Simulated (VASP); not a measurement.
Here is a VASP 6.6.1 calculation.

Contents of INCAR:

```
SYSTEM = Mg2CdS3
PREC = Accurate ; ENCUT = 520
EDIFF = 1E-6 ; ISMEAR = 0
SIGMA = 0.1 ; LREAL = .False.
LASPH = .True. ; NELM = 80
ALGO = Normal ; ISIF = 2
LWAVE = .False. ; LCHARG = .False.
GGA = PE ; NBANDS = 26
```

File KPOINTS:

```
Automatic mesh
0
Gamma
  6 6 2
  0 0 0
```

POSCAR

```
Mg2CdS3
1.0
    3.7690887118      0.0000000000      0.0000000000
   -1.8845443559      3.2641265736      0.0000000000
    0.0000000000      0.0000000000      9.2267705405
Mg Cd S
2 1 3
Direct
    0.6666666667      0.3333333333      0.8381162657
    0.3333333333      0.6666666667      0.1618837343
    0.0000000000      0.0000000000      0.5000000000
    0.3333333333      0.6666666667      0.6783877692
    0.6666666667      0.3333333333      0.3216122308
    0.0000000000      0.0000000000      0.0000000000
```

Potentials or basis: VASP PAW PBE potentials, release 64 (Mg, Cd, S).

Command:

```bash
$ cat potpaw_PBE.64/Mg/POTCAR potpaw_PBE.64/Cd/POTCAR potpaw_PBE.64/S/POTCAR > POTCAR
$ mpirun -np 1 vasp_std > vasp.out
```

Question: Predict the pressure.

Answer: -0.2 GPa.

Question: Estimate the band gap on the k mesh.

Answer: 1.68 eV (least direct gap 2.29 eV).

Question: Predict the largest force.

Answer: 0.017 eV/Å.

Forces in eV/Å, atoms in the order of the input:
```
Mg   0.000  0.000 -0.001
Mg   0.000  0.000  0.001
Cd   0.000  0.000  0.000
S    0.000  0.000  0.017
S    0.000  0.000 -0.017
S    0.000  0.000  0.000
```

A k mesh can miss the band edges.

Run time: the PBE single point behind this (6 atoms in its input) took 36 s on one MPI rank of virtual AMD Turin. The host was shared with other jobs.
